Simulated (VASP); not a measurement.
Runs of VASP 6.6.1 on TePdSe. The cell holds a slab with vacuum, 3 atoms: a = 3.843 Å, b = 3.843 Å, c = 30.368 Å, α = 90.00°, β = 90.00°, γ = 120.00°. 

```csv
level,k mesh,smearing,gap on the mesh (eV),largest force (eV/Å)
r2SCAN,6 × 6 × 1,gaussian 0.01 eV,(a),0.02
PBEsol,3 × 3 × 1,gaussian 0.01 eV,0.39,0.44
PBEsol,6 × 6 × 1,fermi-dirac 0.5 eV,(b),0.43
PBEsol,6 × 6 × 1,gaussian 0.01 eV,0.43,0.37
PBEsol,6 × 6 × 1,methfessel-paxton 0.0591 eV,0.43,0.37
```

Alike in all rows: task single point; potentials or basis VASP PAW PBE potentials, release 64 (Pd, Se, Te); no spin polarisation; cell as given; cutoff (eV) 520.

**Question.** Estimate the missing entries.

**Answer.** (a) 0.56; (b) 0.49.

Caveats: some runs use coarse meshes; the PAW data sets were made with another functional, which shifts forces and pressure a little; spin-orbit coupling is left out, which moves the levels of the heavy elements.

A k mesh can miss the band edges, and the runs leave out spin-orbit coupling on Pd, Se, Te.

Wall-clock times with 3 atoms in the input: PBEsol single point (4 runs), 86 s to 2.6 min each; r2SCAN single point, 12 min. They ran on one MPI rank of AMD EPYC 7R43 (Zen 3). Launch command: `mpirun -np 1 vasp_std > vasp.out`. Each time covers all that its run computed. The hosts were shared with other jobs.
